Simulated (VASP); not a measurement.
# CF4 in VASP: further runs

CF4 is run at these levels: PBE+D3(BJ); tasks: single point.

Program: VASP 6.6.1. These are calculated values, not measurements. Logs are shortened: lines on timing, memory, paths and dates and some standing lists are left out, and cuts for length are marked.

### 1 The cell of the first run

The cell holds a disordered packing, 30 atoms: a = 8.437 Å, b = 8.437 Å, c = 8.437 Å, α = 90.00°, β = 90.00°, γ = 90.00°.

### 2 Single point, PBE+D3(BJ)

The input, INCAR:

```
SYSTEM = CF4
PREC = Accurate
ENCUT = 520
EDIFF = 1E-6
ISMEAR = -1
SIGMA = 0.05
LREAL = .False.
LASPH = .True.
NELM = 120
ALGO = Normal
ISIF = 2
LWAVE = .False.
LCHARG = .True.
GGA = PE
IVDW = 12
LELF = .True.
LVHAR = .True.
NBANDS = 117
GGA_COMPAT = .False.
```

The input, KPOINTS:

```
Automatic mesh
0
Gamma
  1 1 1
  0 0 0
```

The input, POSCAR:

```
CF4
1.0
    8.4371370000      0.0000000000      0.0000000000
    0.0000000000      8.4371370000      0.0000000000
    0.0000000000      0.0000000000      8.4371370000
C F
6 24
Direct
    0.7496144723      0.7871153449      0.7746940698
    0.9046196595      0.6099936507      0.2785305015
    0.3822386670      0.3189352028      0.9025454962
    0.1803099796      0.2040976696      0.4467984815
    0.4430057258      0.8849447390      0.2085423053
    0.9411960479      0.1951017270      0.9472881618
    0.5956167359      0.8610977871      0.7791624102
    0.8189152316      0.8087222004      0.9228485919
    0.7425386123      0.6261602721      0.7600801077
    0.8253155069      0.8682803183      0.6736882428
    0.9065515945      0.7583378106      0.3395109028
    1.0481754652      0.5486102691      0.2695345589
    0.8238813711      0.5302035513      0.3756606062
    0.8271763277      0.6083817295      0.1331257274
    0.3699003584      0.2603134215      1.0519682210
    0.3563649612      0.2126669272      0.7865819887
    0.2703997813      0.4192061833      0.8810453119
    0.5396143265      0.3684899273      0.8753443259
    0.2617001478      0.3413361665      0.4878076532
    0.0298086898      0.2001982426      0.4967798911
    0.1867221073      0.1917000992      0.2856063615
    0.2530834808      0.0846732725      0.5137761779
    0.5710112328      0.8326876759      0.1198036727
    0.3310957260      0.8658742889      0.0990264826
    0.4321371100      0.7949141990      0.3358485230
    0.4755641635      1.0306458222      0.2567103035
    1.0855578142      0.1413512664      0.9363010225
    0.8640490252      0.1022858820      1.0627301655
    0.9609657873      0.3361566844      1.0008726894
    0.8580991396      0.1894837076      0.8231583771
```

Potentials or basis: VASP PAW PBE potentials, release 64 (C, F).

Run with:

```
> cat potpaw_PBE.64/C/POTCAR potpaw_PBE.64/F/POTCAR > POTCAR
> mpirun -np 1 vasp_gam > vasp.out
```

OUTCAR:

```text
SYSTEM = CF4
   PREC = Accurate
   ENCUT = 520
   EDIFF = 1E-6
   ISMEAR = -1
   LREAL = .False.
   LASPH = .True.
   NELM = 120
   ISIF = 2
   GGA = PE
   IVDW = 12
 IVDW          = 12

 ion  position               nearest neighbor table
   1  0.750  0.787  0.775-  10 1.27   9 1.36   8 1.39   7 1.44
   2  0.905  0.610  0.279-  13 1.26  12 1.32  11 1.35  14 1.39
   3  0.382  0.319  0.903-  17 1.28  16 1.34  15 1.36  18 1.41
   4  0.180  0.204  0.447-  22 1.31  20 1.34  21 1.37  19 1.39
   5  0.443  0.885  0.209-  25 1.32  26 1.32  24 1.33  23 1.39
   6  0.941  0.195  0.947-  30 1.26  29 1.28  27 1.30  28 1.41
   7  0.596  0.861  0.779-   1 1.44
   8  0.819  0.809  0.923-   1 1.39
   9  0.743  0.626  0.760-   1 1.36
  10  0.825  0.868  0.674-   1 1.27
  11  0.907  0.758  0.340-   2 1.35
  12  0.048  0.549  0.270-   2 1.32
[... 16 lines left out ...]
  29  0.961  0.336  0.001-   6 1.28
  30  0.858  0.189  0.823-   6 1.26

  LATTYP: Found a simple cubic cell.
 ALAT       =     8.4371370000

  Lattice vectors:

 A1 = (   8.4371370000,   0.0000000000,   0.0000000000)
 A2 = (   0.0000000000,   8.4371370000,   0.0000000000)
 A3 = (   0.0000000000,   0.0000000000,   8.4371370000)

Analysis of symmetry for initial positions (statically):
=====================================================================
 Subroutine PRICEL returns:
 Original cell was already a primitive cell.

 Routine SETGRP: Setting up the symmetry group for a
 simple cubic supercell.

 Subroutine GETGRP returns: Found  1 space group operations
 (whereof  1 operations were pure point group operations)
 out of a pool of 48 trial point group operations.

The static configuration has the point symmetry C_1 .

Analysis of symmetry for dynamics (positions and initial velocities):
=====================================================================
 Subroutine PRICEL returns:
 Original cell was already a primitive cell.

 Routine SETGRP: Setting up the symmetry group for a
 simple cubic supercell.

 Subroutine GETGRP returns: Found  1 space group operations
 (whereof  1 operations were pure point group operations)
 out of a pool of 48 trial point group operations.

The dynamic configuration has the point symmetry C_1 .

 Subroutine INISYM returns: Found  1 space group operations
 (whereof  1 operations are pure point group operations),
 and found     1 'primitive' translations

----------------------------------------------------------------------------------------

                                     Primitive cell

  volume of cell :     600.6000

  direct lattice vectors                    reciprocal lattice vectors
     8.437137000  0.000000000  0.000000000     0.118523618  0.000000000  0.000000000
     0.000000000  8.437137000  0.000000000     0.000000000  0.118523618  0.000000000
     0.000000000  0.000000000  8.437137000     0.000000000  0.000000000  0.118523618

  length of vectors
     8.437137000  8.437137000  8.437137000     0.118523618  0.118523618  0.118523618

  position of ions in fractional coordinates (direct lattice)
     0.749614472  0.787115345  0.774694070
     0.904619659  0.609993651  0.278530502
     0.382238667  0.318935203  0.902545496
     0.180309980  0.204097670  0.446798481
     0.443005726  0.884944739  0.208542305
     0.941196048  0.195101727  0.947288162
[... 22 lines left out ...]
     0.960965787  0.336156684  0.000872689
     0.858099140  0.189483708  0.823158377

  ion indices of the primitive-cell ions
   primitive index   ion index
                 1           1
                 2           2
                 3           3
                 4           4
                 5           5
                 6           6
[... 22 lines left out ...]
                29          29
                30          30

----------------------------------------------------------------------------------------

 KPOINTS: Automatic mesh

Automatic generation of k-mesh.
 Grid dimensions read from file:
 generate k-points for:    1    1    1

 Generating k-lattice:

[... 41 lines left out ...]
   TEBEG  =    0.0;   TEEND  =   0.0 temperature during run
   PSTRESS=    0.0 pullay stress
   NELECT =     192.0000    total number of electrons
   NUPDOWN=      -1.0000    fix difference up-down
   EMIN   =  10.00;   EMAX   =-10.00  energy-range for DOS
   EFERMI =   0.00;   METHOD = LEGACY
   ISMEAR =    -1;   SIGMA  =   0.05  broadening in eV -4-tet -1-fermi 0-gaus
   EFERMI_NEDOS =   21; number of points for ismear=-14 and -15
   IALGO  =     38    algorithm
   IMIX   =      4    mixing-type and parameters
     AMIX     =   0.40;   BMIX     =  1.00
     AMIX_MAG =   1.60;   BMIX_MAG =  1.00
  volume/ion in A,a.u.               =      20.02       135.10
  Fermi-wavevector in a.u.,A,eV,Ry     =   1.119387  2.115334 17.048461  1.253027
  Thomas-Fermi vector in A             =   2.256025
   LORBIT       =      0    0 simple, 1 ext, 2 COOP (PROOUT), +10 PAW based schemes
   GGA     = PE    functional components
   LHFCALC =     F    Hartree Fock is set to
   AEXX    =    0.0000 exact exchange contribution
   IVDW    =    12    specifies the selected vdW correction
   LEPSILON=     F    determine dielectric tensor
   LRPA    =     F    only Hartree local field effects (RPA)
 non-spin polarized calculation
  energy-cutoff  :      520.00
  volume of cell :      600.60
 maximum number of plane-waves:      8140
 NGX is ok and might be reduce to    64
   NGX = 31   NGY = 31   NGZ = 31

 number of electron     191.9999981 magnetization

 Free energy of the ion-electron system (eV)
  ---------------------------------------------------
  ext. energy  EPLUGINS =         0.00000000
  ---------------------------------------------------
  free energy    TOTEN  =      -151.24745827 eV

  energy without entropy =     -151.24745827  energy(sigma->0) =     -151.24745827

 E-fermi :  -4.8847     XC(G=0):  -6.1888

 val. band max:       -6.0865236857   @ k =   0.0000   0.0000   0.0000
 cond. band min:       1.9170715107   @ k =   0.0000   0.0000   0.0000
 fundamental gap:      8.0035951964
 Fermi energy:        -4.8846715644

 k-point     1 :       0.0000    0.0000    0.0000
  band No.  band energies     occupation
      1     -31.9571      2.00000
      2     -31.6345      2.00000
      3     -31.3589      2.00000
      4     -31.2856      2.00000
      5     -31.1922      2.00000
      6     -31.1555      2.00000
[... 100 lines left out ...]
    107       5.0222      0.00000
    108       5.1625      0.00000
 [bands above 108 left out]

------------------------ aborting loop because EDIFF is reached ----------------------------------------

 Edisp (eV)   -0.81886

 E8    (eV) :    -0.1883

  FORCE on cell =-STRESS in cart. coord.  units (eV):
  Direction    XX          YY          ZZ          XY          YZ          ZX
  --------------------------------------------------------------------------------------
  -------------------------------------------------------------------------------------
  Total       5.73473    10.57963     2.99887    -2.35086    -1.84389    -3.47635
  in kB      15.29812    28.22252     7.99988    -6.27121    -4.91880    -9.27360
  external pressure =       17.17 kB  Pullay stress =        0.00 kB

 VOLUME and BASIS-vectors are now :
 -----------------------------------------------------------------------------
  energy-cutoff  :      520.00
  volume of cell :      600.60
      direct lattice vectors                 reciprocal lattice vectors
     8.437137000  0.000000000  0.000000000     0.118523618  0.000000000  0.000000000
     0.000000000  8.437137000  0.000000000     0.000000000  0.118523618  0.000000000
     0.000000000  0.000000000  8.437137000     0.000000000  0.000000000  0.118523618

 POSITION                                       TOTAL-FORCE (eV/Angst)
 -----------------------------------------------------------------------------------
      6.32460      6.64100      6.53620        -2.512467     -0.013435      4.359549
      7.63240      5.14660      2.35000        -0.394670      1.840809     -1.968627
      3.22500      2.69090      7.61490         2.203999     -1.875738     -0.512327
      1.52130      1.72200      3.76970         0.671188      1.049868     -0.700022
      3.73770      7.46640      1.75950         2.939157     -1.054081     -1.984992
      7.94100      1.64610      7.99240        -0.045777     -1.990159      4.026105
[... 22 lines left out ...]
      8.10780      2.83620      0.00736        -0.803245      3.403452      1.017260
      7.23990      1.59870      6.94510        -1.544723     -0.099315     -3.293515
 -----------------------------------------------------------------------------------
    total drift:                               -0.002643     -0.000056     -0.004291

  FREE ENERGIE OF THE ION-ELECTRON SYSTEM (eV)
  ---------------------------------------------------
  free  energy   TOTEN  =      -152.0663180230 eV

  energy  without entropy=     -152.0663180229  energy(sigma->0) =     -152.06631802
```

Wall time 93 s (1 thread of Intel Xeon 8481C, shared host); peak memory 0.55 GiB.

Results:

| Item | Value |
| --- | --- |
| Free energy | -152.0663 eV |
| Pressure | 1.7 GPa |
| Largest force | 5.032 eV/Å |
| Dispersion energy per atom | -0.027 eV |

Forces in eV/Å, atoms in the order of the input:
```
C   -2.512 -0.013  4.360
C   -0.395  1.841 -1.969
C    2.204 -1.876 -0.512
C    0.671  1.050 -0.700
C    2.939 -1.054 -1.985
C   -0.046 -1.990  4.026
F    1.521 -1.745  0.021
F   -0.523  0.222 -1.353
F   -0.260  1.358 -1.054
F    1.836  0.331 -2.507
F    0.673  0.714 -0.769
F    1.129  0.115 -0.675
F   -2.509 -2.920  2.606
F    1.152  0.060  1.145
F    0.601  0.084 -0.902
F    0.490 -1.417  0.283
F   -1.027  3.167  0.219
F   -1.823  0.300  0.809
F   -1.215 -0.765 -0.235
F   -0.139  0.810 -0.152
F   -0.399  0.052  0.845
F    0.806 -1.167  0.303
F    0.713  0.120  0.915
F   -2.006  0.765  0.935
F   -0.971 -0.719  0.521
F   -0.665  0.776 -0.230
F    1.833 -2.028 -1.217
F    0.270  0.626 -0.452
F   -0.803  3.403  1.017
F   -1.545 -0.099 -3.294
```

Levels at points of the mesh, in eV from the Fermi level:
| k point | band 92 | band 93 | band 94 | band 95 | band 96 | band 97 | band 98 | band 99 | band 100 | band 101 |
| --- | --- | --- | --- | --- | --- | --- | --- | --- | --- | --- |
| (0.00, 0.00, 0.00) | -1.52 | -1.50 | -1.47 | -1.35 | -1.20 | 6.80 | 8.56 | 8.70 | 8.84 | 8.93 |

Caveat: the k points lie up to 0.74 Å⁻¹ apart; the atoms stand as in a frame of molecular dynamics.

(Part 1 of 2 ends here.)
